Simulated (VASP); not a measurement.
# ZrGe2Pd3 (P6/mmm) in VASP: single point with PBE

Aim: the single point of ZrGe2Pd3 with PBE.

Everything below comes from runs of VASP 6.6.1. Logs are shortened: lines on timing, memory, paths and dates and some standing lists are left out, and cuts for length are marked.

## 1. The cell of the first run

Symmetry: P6/mmm, No. 191, hexagonal system. Conventional cell: a = 5.391 Å, b = 5.391 Å, c = 7.652 Å, α = 90.00°, β = 90.00°, γ = 120.00°. Zr (site symmetry 6/mmm) has 2 Ge at 2.65 Å and 6 Pd at 2.70 Å within 3.5 Å. Within 3.1 Å of Ge (site symmetry 6mm) lie 1 Ge at 2.35 Å and 1 Zr at 2.65 Å. Within 3.6 Å of Pd (site symmetry mmm) lie 4 Pd at 2.70 Å and 2 Zr at 2.70 Å.

The cell was generated, and may not be a known phase.

## 2. Single point, PBE

File INCAR:

```
  PREC = Accurate
  ENCUT = 620
  EDIFF = 1E-6
  ISMEAR = 0
  SIGMA = 0.2
  LREAL = False
  LASPH = True
  NELM = 300
  ALGO = All
  ISIF = 2
  LWAVE = False
  LCHARG = False
  GGA = PE
  NBANDS = 44
  GGA_COMPAT = False
  ISEARCH = 1
  KPAR = 4
```

File KPOINTS:

```
regular mesh
0
Gamma
  4 4 3
```

File POSCAR:

```
ZrGe2Pd3
1.0
    5.3914056297      0.0000000035      0.0000000000
   -2.6957028178      4.6690942357      0.0000000000
    0.0000000000      0.0000000000      7.6523021719
Zr Ge Pd
1 2 3
Direct
    0.0000000000      0.0000000000      0.5000000000
    0.0000000000      0.0000000000      0.1532442811
    0.0000000000      0.0000000000      0.8467557189
    0.5000000000      0.0000000000      0.5000000000
    0.0000000000      0.5000000000      0.5000000000
    0.5000000000      0.5000000000      0.5000000000
```

Potentials or basis: VASP PAW PBE potentials, release 64 (Zr_sv, Ge_d, Pd).

On the command line:

```console
> cat potpaw_PBE.64/Zr_sv/POTCAR potpaw_PBE.64/Ge_d/POTCAR potpaw_PBE.64/Pd/POTCAR > POTCAR
> mpirun -np 4 vasp_std > vasp.out
```

OUTCAR:

```text
PREC = Accurate
   ENCUT = 620
   EDIFF = 1E-6
   ISMEAR = 0
   LREAL = False
   LASPH = True
   NELM = 300
   ISIF = 2
   GGA = PE

 ion  position               nearest neighbor table
   1  0.000  0.000  0.500-   2 2.65   3 2.65   5 2.70   5 2.70   4 2.70   4 2.70   6 2.70   6 2.70

   2  0.000  0.000  0.153-   3 2.35   1 2.65
   3  0.000  0.000  0.847-   2 2.35   1 2.65
   4  0.500  0.000  0.500-   6 2.70   6 2.70   1 2.70   1 2.70   5 2.70   5 2.70
   5  0.000  0.500  0.500-   1 2.70   1 2.70   6 2.70   6 2.70   4 2.70   4 2.70
   6  0.500  0.500  0.500-   4 2.70   4 2.70   5 2.70   5 2.70   1 2.70   1 2.70

  LATTYP: Found a hexagonal cell.
 ALAT       =     5.3914056297
 C/A-ratio  =     1.4193519645

  Lattice vectors:

 A1 = (   5.3914056297,   0.0000000035,   0.0000000000)
 A2 = (  -2.6957028178,   4.6690942357,   0.0000000000)
 A3 = (   0.0000000000,   0.0000000000,   7.6523021719)

Analysis of symmetry for initial positions (statically):
=====================================================================
 Subroutine PRICEL returns:
 Original cell was already a primitive cell.

 Routine SETGRP: Setting up the symmetry group for a
 hexagonal supercell.

 Subroutine GETGRP returns: Found 24 space group operations
 (whereof 24 operations were pure point group operations)
 out of a pool of 24 trial point group operations.

The static configuration has the point symmetry D_6h.

Analysis of symmetry for dynamics (positions and initial velocities):
=====================================================================
 Subroutine PRICEL returns:
 Original cell was already a primitive cell.

 Routine SETGRP: Setting up the symmetry group for a
 hexagonal supercell.

 Subroutine GETGRP returns: Found 24 space group operations
 (whereof 24 operations were pure point group operations)
 out of a pool of 24 trial point group operations.

The dynamic configuration has the point symmetry D_6h.

 Subroutine INISYM returns: Found 24 space group operations
 (whereof 24 operations are pure point group operations),
 and found     1 'primitive' translations

----------------------------------------------------------------------------------------

                                     Primitive cell

  volume of cell :     192.6313

  direct lattice vectors                    reciprocal lattice vectors
[... 80 lines left out ...]
   EDIFFG = 0.1E-04   stopping-criterion for IOM
   NSW    =      0    number of steps for IOM
   IBRION =     -1    ionic relax: 0-MD 1-quasi-New 2-CG
   NFREE  =      0    steps in history (QN), initial steepest desc. (CG)
   ISIF   =      2    stress and relaxation
   ISYM   =      2    0-nonsym 1-usesym 2-fastsym
   POTIM  = 0.5000    time-step for ionic-motion
   TEBEG  =    0.0;   TEEND  =   0.0 temperature during run
   PSTRESS=    0.0 pullay stress
   NELECT =      70.0000    total number of electrons
   NUPDOWN=      -1.0000    fix difference up-down
   EMIN   =  10.00;   EMAX   =-10.00  energy-range for DOS
   EFERMI =   0.00;   METHOD = LEGACY
   ISMEAR =     0;   SIGMA  =   0.20  broadening in eV -4-tet -1-fermi 0-gaus
   EFERMI_NEDOS =   21; number of points for ismear=-14 and -15
   IALGO  =     58    algorithm
   IMIX   =      4    mixing-type and parameters
     AMIX     =   0.40;   BMIX     =  1.00
     AMIX_MAG =   1.60;   BMIX_MAG =  1.00
  volume/ion in A,a.u.               =      32.11       216.66
  Fermi-wavevector in a.u.,A,eV,Ry     =   1.168240  2.207653 18.569011  1.364784
  Thomas-Fermi vector in A             =   2.304729
   LORBIT       =      0    0 simple, 1 ext, 2 COOP (PROOUT), +10 PAW based schemes
   GGA     = PE    functional components
   LHFCALC =     F    Hartree Fock is set to
   AEXX    =    0.0000 exact exchange contribution
   IVDW    =     0    specifies the selected vdW correction
   LEPSILON=     F    determine dielectric tensor
   LRPA    =     F    only Hartree local field effects (RPA)
 non-spin polarized calculation
 Gauss-broadening in eV      SIGMA  =   0.20
  energy-cutoff  :      620.00
  volume of cell :      192.63
 maximum number of plane-waves:      6767
 NGX is ok and might be reduce to    48

 number of electron      70.0000001 magnetization

 Free energy of the ion-electron system (eV)
  ---------------------------------------------------
  ext. energy  EPLUGINS =         0.00000000
  ---------------------------------------------------
  free energy    TOTEN  =       -29.80238243 eV

  energy without entropy =      -29.66693041  energy(sigma->0) =      -29.73465642

 E-fermi :   2.2844     XC(G=0):  -8.2858

 val. band max:        2.2092137993   @ k =   0.5000  -0.0000   0.3333
 cond. band min:       2.2952140653   @ k =   0.2500  -0.0000   0.3333
 fundamental gap:      0.0860002660
 Fermi energy:         2.2843949663

 k-point     1 :       0.0000    0.0000    0.0000
  band No.  band energies     occupation
      1     -46.7933      2.00000
      2     -24.8798      2.00000
      3     -24.8798      2.00000
      4     -24.8628      2.00000
      5     -22.1633      2.00000
      6     -22.0949      2.00000
[... 365 lines left out ...]
     43       5.7769      0.00000
     44       6.1432      0.00000

------------------------ aborting loop because EDIFF is reached ----------------------------------------

  FORCE on cell =-STRESS in cart. coord.  units (eV):
  Direction    XX          YY          ZZ          XY          YZ          ZX
  --------------------------------------------------------------------------------------
  -------------------------------------------------------------------------------------
  Total        0.0753003      0.0753003     -0.2187279      0.0000000     -0.0000000     -0.0000000
  in kB        0.6262976      0.6262976     -1.8192319      0.0000000     -0.0000000     -0.0000000
  external PRESSURE =      -0.1888789 kB  Pullay stress =       0.0000000 kB

 VOLUME and BASIS-vectors are now :
 -----------------------------------------------------------------------------
  energy-cutoff  :      620.00
  volume of cell :      192.63
      direct lattice vectors                 reciprocal lattice vectors
     5.391405630  0.000000003  0.000000000     0.185480386  0.107087151  0.000000000
    -2.695702818  4.669094236  0.000000000    -0.000000000  0.214174302  0.000000000
     0.000000000  0.000000000  7.652302172     0.000000000  0.000000000  0.130679628

 POSITION                                       TOTAL-FORCE (eV/Angst)
 -----------------------------------------------------------------------------------
      0.00000      0.00000      3.82615        -0.000000      0.000000     -0.000000
      0.00000      0.00000      1.17267        -0.000000      0.000000      0.035727
      0.00000      0.00000      6.47963         0.000000     -0.000000     -0.035727
      2.69570      0.00000      3.82615        -0.000000      0.000000     -0.000000
     -1.34785      2.33455      3.82615        -0.000000      0.000000     -0.000000
      1.34785      2.33455      3.82615        -0.000000      0.000000     -0.000000
 -----------------------------------------------------------------------------------
    total drift:                                0.000000     -0.000000     -0.000000

  FREE ENERGIE OF THE ION-ELECTRON SYSTEM (eV)
  ---------------------------------------------------
  free  energy   TOTEN  =       -29.8023824279 eV

  energy  without entropy=      -29.6669293388  energy(sigma->0) =      -29.73465588
```

stdout:

```text
POSCAR found type information on POSCAR ZrGePd
 POSCAR found :  3 types and       6 ions
 scaLAPACK will be used
 LDA part: xc-table for (Slater+PW92), standard interpolation
 POSCAR, INCAR and KPOINTS ok, starting setup
[... 42 lines left out ...]
 gam= 0.746 trial= 0.481  step=  0.5064 mean=  0.4812
 gam= 0.348 g(H,U,f)=  0.282E-05 0.166E-06 0.445E-07 ort(H,U,f) = 0.861E-06-0.171E-06-0.513E-07
 gam= 0.348 trial= 0.484  step=  0.9486 mean=  0.4837
 gam= 0.904 g(H,U,f)=  0.200E-05 0.380E-06 0.359E-06 ort(H,U,f) = 0.146E-06-0.465E-07-0.192E-07
 gam= 0.904 trial= 0.530  step=  0.5618 mean=  0.5302
 gam= 1.262 g(H,U,f)=  0.187E-05 0.777E-06 0.804E-06 ort(H,U,f) = 0.392E-06-0.343E-06-0.479E-06
 gam= 1.262 trial= 0.533  step=  0.5676 mean=  0.5334
 final diagonalization occupied
```

Run time: 67 s. Hardware: 4 MPI ranks of AMD EPYC 7R13 (Zen 3), shared host; peak memory 0.48 GiB.

What came out:

* Free energy: -29.8024 eV
* Pressure: 0.0 GPa
* Largest force: 0.036 eV/Å
* Band gap on the k mesh: zero (bands 35 and 36 overlap by 0.43 eV)

Forces in eV/Å, atoms in the order of the input:
```
Zr   0.000  0.000  0.000
Ge   0.000  0.000  0.036
Ge   0.000  0.000 -0.036
Pd   0.000  0.000  0.000
Pd   0.000  0.000  0.000
Pd   0.000  0.000  0.000
```

Stress tensor (GPa, compression positive):
```
 0.06  0.00  0.00
 0.00  0.06  0.00
 0.00  0.00 -0.18
```

The gap in the log of VASP goes by the Fermi energy; the results here count the filled bands.